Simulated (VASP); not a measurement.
## InAs: single point with PBEsol

InAs:

```
In As
1.0
     0.00000    3.04362    3.04362
     3.04362    0.00000    3.04362
     3.04362    3.04362    0.00000
In As
1 1
Direct
  0.00000 0.00000 0.00000
  0.25000 0.25000 0.25000
```

| Quantity | Value |
| --- | --- |
| Program | VASP 6.6.1 |
| Task | single point |
| Functional | PBEsol |
| Potentials or basis | VASP PAW PBE potentials, release 64 (In_d, As) |
| Cutoff | 500 eV |
| k mesh | 10 × 10 × 10 |
| Occupations | gaussian, width 0.1 eV |
| Spin | no spin polarisation |

- Pressure: 0.1 GPa
- Band gap on the k mesh: zero (filled and empty bands touch)

Levels at points of the mesh, in eV from the Fermi level:
```csv
k point,band 7,band 8,band 9,band 10,band 11,band 12
"(0.00, 0.00, 0.00)",-0.43,-0.04,-0.04,-0.04,3.81,3.81
"(0.50, 0.00, 0.00)",-5.76,-1.01,-1.01,0.79,4.57,4.57
"(0.50, 0.50, 0.00)",-5.84,-2.32,-2.32,1.43,1.94,8.91
```

It took 34 s on 1 thread of Intel Xeon 8481C, on a shared host, peak memory 0.2 GiB.

Caveat: semilocal functionals underestimate gaps, and a narrow one can read as zero; the PAW data sets were made with another functional, which shifts forces and pressure a little; spin-orbit coupling is left out, which moves the levels of the heavy elements.
